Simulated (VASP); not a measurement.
Write the native input for VASP 6.6.1 that does the following.

```yaml
Task: single point
Functional: LDA
Potentials_or_basis: VASP PAW LDA potentials, release 64 (Ce)
Cutoff: 500 eV
k_mesh: 10 × 10 × 10
Occupations: fermi-dirac, width 0.1 eV
Spin: collinear spin, ferromagnetic start
Starting_moments: "[1.0] μB"
Dipole_correction: no
Further_INCAR_settings: ALGO = Normal; EDIFF = 1e-06; NBANDS = 16
```

The structure of Ce lies in POSCAR:

```
Ce
1.0
    0.0000000000      2.6639020660      2.6639020660
    2.6639020660      0.0000000000      2.6639020660
    2.6639020660      2.6639020660      0.0000000000
Ce
1
Direct
    0.0000000000      0.0000000000      0.0000000000
```

The input as run:

INCAR

```
PREC = Accurate ; ENCUT = 500
EDIFF = 1E-6 ; ISMEAR = -1
SIGMA = 0.1 ; LREAL = F
LASPH = T ; NELM = 200
ALGO = Normal ; ISIF = 2
LWAVE = F ; LCHARG = F
ISPIN = 2 ; MAGMOM = 1
LORBIT = 11 ; LMAXMIX = 6
GGA = CA ; NBANDS = 16
GGA_COMPAT = F
```

KPOINTS

```
regular mesh
0
Gamma
  10 10 10
```

Potentials or basis: VASP PAW LDA potentials, release 64 (Ce).

Command:

```console
$ cat potpaw_LDA.64/Ce/POTCAR > POTCAR
$ mpirun -np 1 vasp_std > vasp.out
```

It gave:

```json
{
 "Pressure": "-8.6 GPa",
 "Net moment": "1.02 μB per cell",
 "Site moments": "Ce +0.86 μB",
 "Valence electrons inside the program's atomic spheres": "Ce 9.62"
}
```

Caveat: the magnetic or orbital state may not be the lowest; the cell stands under tension.

It took 53 s on 1 thread of Intel Xeon 8481C, on a shared host, peak memory 0.19 GiB.
